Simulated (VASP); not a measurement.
Runs of VASP 6.6.1 on Au. The structure is that of space group Fm-3m (No. 225), or close to it. The cells are those of the table. 

```csv
cell,k mesh,gap on the mesh (eV),pressure (GPa)
"a = 2.911 Å, angles 60.0°, 1 atom",18 × 18 × 18,none,4.4
"a = 2.946 Å, angles 60.0°, 1 atom",8 × 8 × 8,none,-0.3
"a = 3.026 Å, angles 60.0°, 1 atom",18 × 18 × 18,none,(a)
"a = 2.940 Å, angles 60.0°, 1 atom",18 × 18 × 18,none,-0.3
```

Alike in all rows: task single point; level PBE; potentials or basis VASP PAW PBE potentials, release 64 (Au); no spin polarisation; cutoff (eV) 500; smearing gaussian 0.1 eV.

Task: Fill in the values left out.

Result: (a) -9.5.

Caveats: spin-orbit coupling is left out, which moves the levels of the heavy elements; the cell stands under pressure (at least some runs); the cell stands under tension (at least some runs).

A k mesh can miss the band edges, and the runs leave out spin-orbit coupling on Au.

A gap of «none» marks levels without a gap at the run's occupations.

Time and hardware: 4 timed runs behind this (PBE single point) took 5.4 to 43 s of wall time each, on one MPI rank of Intel Xeon 8481C. Launch command: `mpirun -np 1 vasp_std > vasp.out`. The hosts were shared with other jobs, which can slow a run.
